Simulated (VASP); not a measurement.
The system is Cu2O.

```
Cu O
1.0
     4.25526    0.00000    0.00000
     0.00000    4.25526    0.00000
     0.00000    0.00000    4.37105
Cu O
4 2
Cartesian
  1.0638 1.0638 1.0928
  1.0638 3.1914 3.2783
  3.1914 3.1914 1.0928
  3.1914 1.0638 3.2783
  0.0000 0.0000 0.0000
  2.1276 2.1276 2.1855
```

Base run:

* Program: VASP 6.6.1
* Functional: PBEsol
* Potentials or basis: VASP PAW PBE potentials, release 64 (Cu, O)
* Cutoff: 600 eV
* k mesh: 8 × 8 × 8
* Occupations: gaussian, width 0.02 eV
* Spin: no spin polarisation

Its results: band gap on the k mesh 0.43 eV; pressure -5.2 GPa.

Q: The run is repeated on the same cell with these changes: functional from PBEsol to PBE. What comes out?

A: Band gap on the k mesh 0.46 eV; pressure 1.0 GPa.

PBE binds less tightly than PBEsol, so the same cell stands under more pressure.

Caveats: semilocal functionals underestimate gaps, and a narrow one can read as zero; the cell stands under tension (at least some runs); the PAW data sets were made with another functional, which shifts forces and pressure a little (at least some runs).

A k mesh can miss the band edges.

Wall times with 6 atoms in the input: PBE single point, 3.5 min; PBEsol single point, 4.1 min. They ran on one MPI rank of virtual AMD Turin. Launch command: `mpirun -np 1 vasp_std > vasp.out`. This isn't a like-for-like benchmark. The hosts were shared, so the times are rough.
